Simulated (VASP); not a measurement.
Runs of VASP 6.6.1 on SiTe. The structure is that of space group P6/mmm (No. 191), or close to it. The cells are those of the table. 

```csv
task,level,cell,smearing,gap on the mesh (eV),pressure (GPa)
single point,PBE,"a = 3.787, b = 3.787, c = 5.074 Å, angles 90.0, 90.0, 120.0°, 2 atoms",fermi-dirac 0.05 eV,none,0.0
single point,revPBE,"a = 3.197, b = 3.197, c = 5.589 Å, angles 90.0, 90.0, 120.0°, 2 atoms",fermi-dirac 0.05 eV,none,-0.1
single point,PBE,"a = 3.739, b = 3.739, c = 5.009 Å, angles 90.0, 90.0, 120.0°, 2 atoms",fermi-dirac 0.05 eV,none,0.6
single point,PBE,"a = 3.714, b = 3.714, c = 4.976 Å, angles 90.0, 90.0, 120.0°, 2 atoms",gaussian 0.012 eV,none,0.6
single point,PBE,"a = 3.639, b = 3.639, c = 4.875 Å, angles 90.0, 90.0, 120.0°, 2 atoms",fermi-dirac 0.05 eV,none,(b)
relaxation of cell and atoms,revPBE,"relaxed from a = 3.714, b = 3.714, c = 4.976 Å, angles 90.0, 90.0, 120.0°, 2 atoms",fermi-dirac 0.05 eV,none,0.0
single point,PBE,"a = 3.763, b = 3.763, c = 5.042 Å, angles 90.0, 90.0, 120.0°, 2 atoms",fermi-dirac 0.05 eV,none,0.3
single point,PBE,"a = 3.664, b = 3.664, c = 4.909 Å, angles 90.0, 90.0, 120.0°, 2 atoms",fermi-dirac 0.05 eV,none,2.2
single point,BLYP,"a = 3.714, b = 3.714, c = 4.976 Å, angles 90.0, 90.0, 120.0°, 2 atoms",fermi-dirac 0.05 eV,none,(a)
```

Alike in all rows: potentials or basis VASP PAW PBE potentials, release 64 (Si, Te); no spin polarisation; k mesh 8 × 8 × 6; cutoff (eV) 500.

**Question.** Fill in the values left out.

**Answer.** (a) 5.3; (b) 3.1.

Caveats: spin-orbit coupling is left out, which moves the levels of the heavy elements; this functional lacks dispersion, which binds layers or chains, so the pressure and a relaxed spacing across them are unreliable (at least some runs); the PAW data sets were made with another functional, which shifts forces and pressure a little (at least some runs); the stress differs along the axes, from -2 to 7 GPa (at least some runs); the stress differs along the axes, from -3 to 5 GPa (at least some runs); the stress differs along the axes, from -2 to 13 GPa (at least some runs).

A k mesh can miss the band edges, and the runs leave out spin-orbit coupling on Te.

A gap of «none» marks levels without a gap at the run's occupations.

Wall times with 2 atoms in the input: revPBE single point, 11 s; PBE single point (6 runs), 11 to 30 s each; BLYP single point, 33 s; revPBE cell relaxation, 76 s. They ran on one MPI rank of Intel Xeon (Emerald Rapids) or Intel Xeon 8481C. Launch command: `mpirun -np 1 vasp_std > vasp.out`. The times give a sense of scale, and aren't a controlled comparison. The hosts were shared with other jobs, which can slow a run.
